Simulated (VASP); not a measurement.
Wanted: the native input for a VASP 6.6.1 run.

* Task: single point
* Functional: r2SCAN
* Potentials or basis: VASP PAW PBE potentials, release 64 (Be, Sb, Ge_d)
* Cutoff: 520 eV
* k mesh: 4 × 4 × 4
* Occupations: fermi-dirac, width 0.02 eV
* Spin: no spin polarisation
* Dipole correction: no
* Further INCAR settings: ALGO = Normal; EDIFF = 1e-06; NBANDS = 21

BeGeSb2:

```
CELL_PARAMETERS angstrom
4.17452 0.00000 0.00000
0.00000 4.17452 0.00000
0.00000 0.00000 5.83469
ATOMIC_POSITIONS crystal
Be 0.00000 0.00000 0.00000
Sb 0.00000 0.50000 0.21944
Sb 0.50000 0.00000 0.78056
Ge 0.50000 0.50000 0.50000
```

The input as run:

POSCAR

```
BeGeSb2
1.0
    4.1745184527      0.0000000000      0.0000000000
    0.0000000000      4.1745184527      0.0000000000
    0.0000000000      0.0000000000      5.8346868276
Be Sb Ge
1 2 1
Direct
    0.0000000000      0.0000000000      0.0000000000
    0.0000000000      0.5000000000      0.2194401828
    0.5000000000      0.0000000000      0.7805598172
    0.5000000000      0.5000000000      0.5000000000
```

INCAR.step1

```
PREC = Accurate
ENCUT = 520
ISMEAR = -1
SIGMA = 0.02
LREAL = F
LASPH = T
NELM = 80
NBANDS = 21
GGA = PE
ALGO = Normal
EDIFF = 1E-4
LWAVE = T
LCHARG = F
```

INCAR.step2

```
PREC = Accurate
ENCUT = 520
EDIFF = 1E-6
ISMEAR = -1
SIGMA = 0.02
LREAL = F
LASPH = T
NELM = 80
ALGO = Normal
ISIF = 2
LWAVE = F
LCHARG = F
METAGGA = R2SCAN
LMIXTAU = T
NBANDS = 21
ISTART = 1
```

KPOINTS

```
Automatic mesh
0
Gamma
  4 4 4
```

Potentials or basis: VASP PAW PBE potentials, release 64 (Be, Sb, Ge_d).

Launch:

```console
$ cat potpaw_PBE.64/Be/POTCAR potpaw_PBE.64/Sb/POTCAR potpaw_PBE.64/Ge_d/POTCAR > POTCAR
$ cp INCAR.step1 INCAR
$ mpirun -np 1 vasp_std > vasp.out
$ cp INCAR.step2 INCAR
$ mpirun -np 1 vasp_std > vasp.out
```

It gave:

The pressure is 0.3 GPa. The largest force is 0.052 eV/Å and the band gap on the k mesh is zero (bands 13 and 14 overlap by 0.39 eV).

Caveat: the k points lie up to 0.38 Å⁻¹ apart; semilocal functionals underestimate gaps, and a narrow one can read as zero; the PAW data sets were made with another functional, which shifts forces and pressure a little; spin-orbit coupling is left out, which moves the levels of the heavy elements.

It took 95 s on 1 thread of Intel Xeon 8259CL, on a shared host, peak memory 0.24 GiB.
